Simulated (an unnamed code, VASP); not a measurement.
**Tl in VASP and in the unnamed code**

```
Tl
1.0
    -1.70191    1.70191    2.57340
     1.70191   -1.70191    2.57340
     1.70191    1.70191   -2.57340
Tl
1
Direct
  0.00000 0.00000 0.00000
```

Alike in both runs: functional r2SCAN; k mesh 22 × 22 × 22; occupations gaussian, width 0.1 eV; no spin polarisation.

The unnamed code relaxed the structure, and its values are those at the end. VASP's run is a single point on that final structure, the one shown.

```csv
,VASP,unnamed code
version,VASP 6.6.1,unnamed code
potentials or method,"VASP PAW PBE potentials, release 64 (Tl_d)","scalar-relativistic, plane waves, PAW"
plane-wave cutoff (eV),520,500
valence electrons in the cell,13,13
```

```tsv
	VASP	unnamed code	unnamed code less VASP
gap on the k mesh at the Fermi level (eV)	none	none	-
pressure (GPa)	-0.1	0.0	+0.04
```

VASP's potentials were made for PBE, not for r2SCAN. A gap of «none» marks a metal or a gap that the smearing closes.

Neither program's run includes spin-orbit coupling.
